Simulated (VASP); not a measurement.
**MgSe: single point with PBE**

MgSe, a slab with vacuum:

```
CELL_PARAMETERS angstrom
4.22147 0.00000 0.00000
-2.11073 3.65590 0.00000
0.00000 0.00000 26.05416
ATOMIC_POSITIONS crystal
Se 0.33333 0.66667 0.28786
Se 0.66667 0.33333 0.41868
Se 0.33333 0.66667 0.54950
Se 0.66667 0.33333 0.68032
Mg 0.66667 0.33333 0.31968
Mg 0.33333 0.66667 0.45050
Mg 0.66667 0.33333 0.58132
Mg 0.33333 0.66667 0.71214
```

* Program: VASP 6.6.1
* Task: single point
* Functional: PBE
* Potentials or basis: VASP PAW PBE potentials, release 64 (Se, Mg)
* Cutoff: 520 eV
* k mesh: 7 × 7 × 1
* Occupations: fermi-dirac, width 0.05 eV
* Spin: no spin polarisation

```json
{"Largest force": "0.776 eV/Å", "Band gap on the k mesh": "zero (bands 16 and 17 overlap by 0.11 eV)"}
```

Forces in eV/Å, atoms in the order of the input:
```
Se   0.000  0.000  0.106
Se   0.000  0.000  0.641
Se   0.000  0.000  0.612
Se   0.000  0.000  0.776
Mg   0.000  0.000 -0.476
Mg   0.000  0.000 -0.637
Mg   0.000  0.000 -0.698
Mg   0.000  0.000 -0.325
```

Levels at points of the mesh, in eV from the Fermi level:
| k point | band 12 | band 13 | band 14 | band 15 | band 16 | band 17 | band 18 | band 19 | band 20 | band 21 |
| --- | --- | --- | --- | --- | --- | --- | --- | --- | --- | --- |
| (0.00, 0.00, 0.00) | -0.97 | -0.97 | -0.70 | -0.28 | 0.07 | 0.07 | 1.47 | 2.01 | 2.92 | 3.13 |

Wall time 3.5 min on 1 thread of Intel Xeon 8481C, with other jobs on the host, peak memory 0.48 GiB.
